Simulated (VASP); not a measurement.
## TlSnCl3: single point with PBE

Crystal: TlSnCl3.

```
CELL_PARAMETERS angstrom
5.51736 0.00000 0.00000
0.00000 5.51736 0.00000
0.00000 0.00000 5.51736
ATOMIC_POSITIONS crystal
Tl 0.00000 0.00000 0.00000
Sn 0.50000 0.50000 0.50000
Cl 0.50000 0.50000 0.00000
Cl 0.50000 0.00000 0.50000
Cl 0.00000 0.50000 0.50000
```

```yaml
Program: VASP 6.6.1
Task: single point
Functional: PBE
Potentials_or_basis: VASP PAW PBE potentials, release 64 (Tl_d, Sn_d, Cl)
Cutoff: 500 eV
k_mesh: 4 × 4 × 4
Occupations: gaussian, width 0.01 eV
Spin: no spin polarisation
Dipole_correction: no
Further_INCAR_settings: ALGO = Normal; EDIFF = 1e-06; NBANDS = 32
```

```json
{"Pressure": "0.9 GPa", "Band gap on the k mesh": "0.64 eV (least direct gap 0.75 eV)"}
```

Levels at points of the mesh, in eV from the valence-band top:
```tsv
k point	band 22	band 23	band 24	band 25	band 26	band 27
(0.00, 0.00, 0.00)	-3.79	-3.79	-3.79	2.26	2.26	2.26
(0.50, 0.00, 0.00)	-3.76	-3.76	-2.35	0.64	1.80	1.81
(0.50, 0.50, 0.00)	-3.98	-3.33	-1.13	1.11	1.11	1.42
(0.50, 0.50, 0.50)	-3.33	-3.33	0.00	0.75	0.75	0.75
```

Wall time 46 s on 1 thread of Intel Xeon 8481C, with other jobs on the host, peak memory 0.26 GiB.

Caveat: spin-orbit coupling is left out, which moves the levels of the heavy elements. A k mesh can miss the band edges.
